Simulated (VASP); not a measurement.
# Y (P6_3/mmc) in VASP: further runs

The runs below take Y through relaxation of cell and atoms, single point, with PBEsol.

Everything below comes from runs of VASP 6.6.1. Logs are shortened: lines on timing, memory, paths and dates and some standing lists are left out, and cuts for length are marked.

**1. The cell of the first run**

The structure is hexagonal, space group P6_3/mmc (No. 194). The conventional cell has a = 3.592 Å, b = 3.592 Å, c = 5.614 Å, α = 90.00°, β = 90.00°, γ = 120.00°. Within 4.6 Å of Y (site symmetry -6m2) lie 12 Y at 3.49 to 3.59 Å.

**2. Relaxation of cell and atoms, PBEsol, target pressure 10 GPa, at which the enthalpy is minimised**

Input file INCAR:

```
SYSTEM = Y
  PREC = Accurate
  ENCUT = 600
  EDIFF = 1E-6
  ISMEAR = -1
  SIGMA = 0.1
  LREAL = .FALSE.
  LASPH = .TRUE.
  NELM = 60
  ALGO = Normal
  ISIF = 3
  LWAVE = .FALSE.
  LCHARG = .FALSE.
  GGA = PS
  IBRION = 2
  NSW = 100
  EDIFFG = -0.002
  PSTRESS = 100.0
```

Input file KPOINTS:

```
Automatic mesh
0
G
  16 16 8
  0 0 0
```

Input file POSCAR:

```
Y
1.0
    3.5919920906      0.0000000000      0.0000000000
   -1.7959960453      3.1107564006      0.0000000000
    0.0000000000      0.0000000000      5.6140835325
Y
2
Direct
    0.3333333333      0.6666666667      0.2500000000
    0.6666666667      0.3333333333      0.7500000000
```

Potentials or basis: VASP PAW PBE potentials, release 64 (Y_sv).

Started as:

```
$ cat potpaw_PBE.64/Y_sv/POTCAR > POTCAR
$ mpirun -np 1 vasp_std > vasp.out
```

OUTCAR:

```text
SYSTEM = Y
   PREC = Accurate
   ENCUT = 600
   EDIFF = 1E-6
   ISMEAR = -1
   LREAL = .FALSE.
   LASPH = .TRUE.
   NELM = 60
   ISIF = 3
   GGA = PS
   IBRION = 2
   NSW = 100
   EDIFFG = -0.002
   PSTRESS = 100.0

 ion  position               nearest neighbor table
   1  0.333  0.667  0.250-   2 3.49   2 3.49   2 3.49   2 3.49   2 3.49   2 3.49
   2  0.667  0.333  0.750-   1 3.49   1 3.49   1 3.49   1 3.49   1 3.49   1 3.49

  LATTYP: Found a hexagonal cell.
 ALAT       =     3.5919920906
 C/A-ratio  =     1.5629442913

  Lattice vectors:

 A1 = (   3.5919920906,   0.0000000000,   0.0000000000)
 A2 = (  -1.7959960453,   3.1107564006,   0.0000000000)
 A3 = (   0.0000000000,   0.0000000000,   5.6140835325)

Analysis of symmetry for initial positions (statically):
=====================================================================
 Subroutine PRICEL returns:
 Original cell was already a primitive cell.

 Routine SETGRP: Setting up the symmetry group for a
 hexagonal supercell.

 Subroutine GETGRP returns: Found 24 space group operations
 (whereof 12 operations were pure point group operations)
 out of a pool of 24 trial point group operations.

The static configuration has the point symmetry D_3d.
 The point group associated with its full space group is D_6h.

Analysis of symmetry for dynamics (positions and initial velocities):
=====================================================================
 Subroutine PRICEL returns:
 Original cell was already a primitive cell.

 Routine SETGRP: Setting up the symmetry group for a
 hexagonal supercell.

 Subroutine GETGRP returns: Found 24 space group operations
 (whereof 12 operations were pure point group operations)
 out of a pool of 24 trial point group operations.

The dynamic configuration has the point symmetry D_3d.
 The point group associated with its full space group is D_6h.

 Subroutine INISYM returns: Found 24 space group operations
 (whereof 12 operations are pure point group operations),
 and found     1 'primitive' translations

----------------------------------------------------------------------------------------

                                     Primitive cell

  volume of cell :      62.7307

  direct lattice vectors                    reciprocal lattice vectors
     3.591992091  0.000000000  0.000000000     0.278397050  0.160732611  0.000000000
    -1.795996045  3.110756401  0.000000000     0.000000000  0.321465223  0.000000000
     0.000000000  0.000000000  5.614083532     0.000000000  0.000000000  0.178123463

  length of vectors
     3.591992091  3.591992091  5.614083532     0.321465223  0.321465223  0.178123463

[... 84 lines left out ...]
   IBRION =      2    ionic relax: 0-MD 1-quasi-New 2-CG
   NFREE  =      1    steps in history (QN), initial steepest desc. (CG)
   ISIF   =      3    stress and relaxation
   ISYM   =      2    0-nonsym 1-usesym 2-fastsym
   POTIM  = 0.5000    time-step for ionic-motion
   TEBEG  =    0.0;   TEEND  =   0.0 temperature during run
   PSTRESS=  100.0 pullay stress
   NELECT =      22.0000    total number of electrons
   NUPDOWN=      -1.0000    fix difference up-down
   EMIN   =  10.00;   EMAX   =-10.00  energy-range for DOS
   EFERMI =   0.00;   METHOD = LEGACY
   ISMEAR =    -1;   SIGMA  =   0.10  broadening in eV -4-tet -1-fermi 0-gaus
   EFERMI_NEDOS =   21; number of points for ismear=-14 and -15
   IALGO  =     38    algorithm
   IMIX   =      4    mixing-type and parameters
     AMIX     =   0.40;   BMIX     =  1.00
     AMIX_MAG =   1.60;   BMIX_MAG =  1.00
  volume/ion in A,a.u.               =      31.37       211.66
  Fermi-wavevector in a.u.,A,eV,Ry     =   1.154487  2.181664 18.134386  1.332840
  Thomas-Fermi vector in A             =   2.291123
   LORBIT       =      0    0 simple, 1 ext, 2 COOP (PROOUT), +10 PAW based schemes
   GGA     = PS    functional components
   LHFCALC =     F    Hartree Fock is set to
   AEXX    =    0.0000 exact exchange contribution
   IVDW    =     0    specifies the selected vdW correction
   LEPSILON=     F    determine dielectric tensor
   LRPA    =     F    only Hartree local field effects (RPA)
 conjugate gradient relaxation of ions
 non-spin polarized calculation
  energy-cutoff  :      600.00
  volume of cell :       62.73
 maximum number of plane-waves:      2111
 NGX is ok and might be reduce to    30

--------------------------------------- Ionic step        1  -------------------------------------------

 number of electron      21.9999999 magnetization

 Free energy of the ion-electron system (eV)
  ---------------------------------------------------
  ext. energy  EPLUGINS =         0.00000000
  ---------------------------------------------------
  free energy    TOTEN  =       -13.70031738 eV

  energy without entropy =      -13.58306250  energy(sigma->0) =      -13.64168994

 E-fermi :   3.1069     XC(G=0):  -9.7148

 val. band max:        3.1033363574   @ k =   0.4375   0.0000   0.0000
 cond. band min:       3.1324430180   @ k =   0.2500   0.1250   0.1250
 fundamental gap:      0.0291066606
 Fermi energy:         3.1068524288

 k-point     1 :       0.0000    0.0000    0.0000
  band No.  band energies     occupation
      1     -39.3729      2.00000
      2     -39.2811      2.00000
      3     -19.7379      2.00000
      4     -19.1742      2.00000
      5     -19.1742      2.00000
      6     -19.0680      2.00000
      7     -19.0680      2.00000
      8     -19.0305      2.00000
      9      -1.6644      2.00000
     10       1.1735      2.00000
     11       4.1813      0.00004
     12       4.8843      0.00000
     13       4.8843      0.00000
     14       5.2347      0.00000
[... 524 lines left out ...]
  energy  without entropy=      -13.3155808937  energy(sigma->0) =      -13.36543462

  enthalpy is  TOTEN    =       -10.1586825971 eV   P V=        3.2566057574

[... ionic steps 4 to 9 ...]

--------------------------------------- Ionic step       10  -------------------------------------------

 number of electron      22.0000001 magnetization

------------------------ aborting loop because EDIFF is reached ----------------------------------------
[... 71 lines left out ...]
--------------------------------------- Ionic step       12  -------------------------------------------

 number of electron      22.0000001 magnetization

 Free energy of the ion-electron system (eV)
  ---------------------------------------------------
  ext. energy  EPLUGINS =         0.00000000
  ---------------------------------------------------
  free energy    TOTEN  =       -13.40907512 eV

  energy without entropy =      -13.30897551  energy(sigma->0) =      -13.35902532

 E-fermi :   4.1074     XC(G=0): -10.4859

 val. band max:        4.0773234861   @ k =   0.2500  -0.0000   0.0000
 cond. band min:       4.1103479833   @ k =   0.3750   0.0000   0.5000
 fundamental gap:      0.0330244972
 Fermi energy:         4.1073756999

 k-point     1 :       0.0000    0.0000    0.0000
  band No.  band energies     occupation
      1     -38.0072      2.00000
      2     -37.8159      2.00000
      3     -18.6710      2.00000
      4     -17.6562      2.00000
      5     -17.6562      2.00000
      6     -17.4826      2.00000
      7     -17.4826      2.00000
      8     -17.4311      2.00000
      9      -0.8996      2.00000
     10       1.8317      2.00000
     11       5.8734      0.00000
     12       6.0196      0.00000
     13       6.0196      0.00000
     14       6.3510      0.00000
[... 448 lines left out ...]
  energy  without entropy=      -13.3089755136  energy(sigma->0) =      -13.35902532

  enthalpy is  TOTEN    =       -10.1595575291 eV   P V=        3.2495175957

 reached required accuracy - stopping structural energy minimisation
```

OSZICAR:

```text
N       E                     dE             d eps       ncg     rms          rms(c)
DAV:   1     0.945284291450E+02    0.94528E+02   -0.12527E+04  4500   0.155E+03
DAV:   2    -0.621415988968E+01   -0.10074E+03   -0.99818E+02  5529   0.308E+02
DAV:   3    -0.139939376144E+02   -0.77798E+01   -0.77018E+01  8653   0.508E+01
[... 99 lines left out ...]
DAV:   3    -0.134090080297E+02    0.15946E-03   -0.11781E-03  7136   0.187E-01    0.487E-02
DAV:   4    -0.134090423071E+02   -0.34277E-04   -0.67061E-05  5144   0.509E-02    0.256E-02
DAV:   5    -0.134090709533E+02   -0.28646E-04   -0.51996E-05  7162   0.288E-02    0.703E-03
DAV:   6    -0.134090742277E+02   -0.32743E-05   -0.49926E-06  5288   0.119E-02    0.514E-03
DAV:   7    -0.134090751248E+02   -0.89712E-06   -0.67452E-07  2299   0.755E-03
  12 F= -.10159558E+02 E0= -.10109508E+02  d E =-.598314E-04
```

CONTCAR:

```text
Y
   1.00000000000000
     3.3643108877343875    0.0000000000000000    0.0000000000000000
    -1.6821554438671937    2.9135786949382854    0.0000000000000000
     0.0000000000000000    0.0000000000000000    5.3113705538514155
  Y
     2
Direct
     0.3333333332999970    0.6666666667000030    0.2500000000000000
     0.6666666667000030    0.3333333332999970    0.7500000000000000

  0.00000000E+00  0.00000000E+00  0.00000000E+00
  0.00000000E+00  0.00000000E+00  0.00000000E+00
```

It took 13 min on 1 thread of Intel Xeon Platinum 8488C (Sapphire Rapids), shared host; peak memory 0.34 GiB.

What came out:

```yaml
Free_energy: -13.4091 eV
Relaxed_volume: 26.03 Å³/atom
Relaxed_cell: a = 3.364 Å, b = 3.364 Å, c = 5.311 Å, α = 90.00°, β = 90.00°, γ = 120.00°
Space_group_after_relaxing_to_0.1_Å: P6_3/mmc (No. 194)
Energy_change_on_relaxing_the_run_minimises_the_enthalpy: +145.6 meV/atom
Ionic_steps: 12
Pressure_after_relaxing: 10.0 GPa
Band_gap_on_the_k_mesh: zero (bands 11 and 12 overlap by 2.16 eV)
```

Step by step:
```csv
step,energy change (eV),largest force (eV/Å),pressure (GPa),volume (Å³)
1,0.0000,0.0000,-0.12,62.73
2,0.7991,0.0000,19.36,46.41
3,0.2850,0.0000,9.89,52.18
4,0.2974,0.0000,10.15,51.98
5,0.2978,0.0000,10.16,51.96
6,0.2989,0.0000,10.16,51.94
7,0.2986,0.0000,10.16,51.95
8,0.2983,0.0000,10.16,51.95
9,0.2984,0.0000,10.15,51.95
10,0.2985,0.0000,10.17,51.95
11,0.2845,0.0000,9.88,52.17
12,0.2912,0.0000,9.99,52.06
```

Final structure:
```
CELL_PARAMETERS angstrom
3.36431 0.00000 0.00000
-1.68216 2.91358 0.00000
0.00000 0.00000 5.31137
ATOMIC_POSITIONS crystal
Y 0.33333 0.66667 0.25000
Y 0.66667 0.33333 0.75000
```

Levels at points of the mesh, in eV from the Fermi level:
| k point | band 7 | band 8 | band 9 | band 10 | band 11 | band 12 | band 13 | band 14 | band 15 |
| --- | --- | --- | --- | --- | --- | --- | --- | --- | --- |
| (0.00, 0.00, 0.00) | -21.59 | -21.54 | -5.01 | -2.28 | 1.77 | 1.91 | 1.91 | 2.24 | 2.71 |
| (0.50, 0.00, 0.00) | -21.85 | -21.71 | -1.77 | -1.73 | -1.26 | 0.46 | 1.58 | 1.78 | 2.54 |
| (0.00, 0.00, 0.50) | -21.68 | -21.68 | -3.27 | -3.27 | 1.02 | 1.02 | 1.83 | 1.83 | 1.83 |
| (0.50, 0.00, 0.50) | -21.84 | -21.84 | -2.08 | -2.08 | -0.09 | -0.09 | 2.20 | 2.20 | 3.31 |

Caveat: the cell is relaxed towards a set pressure, so the run minimises the enthalpy, not the energy; the volume moved by over 15 % at a fixed basis, so the end points are rough; the PAW data sets were made with another functional, which shifts forces and pressure a little.

[end of part 1 of 3]

The gap in the log of VASP goes by the Fermi energy; the results here count the filled bands.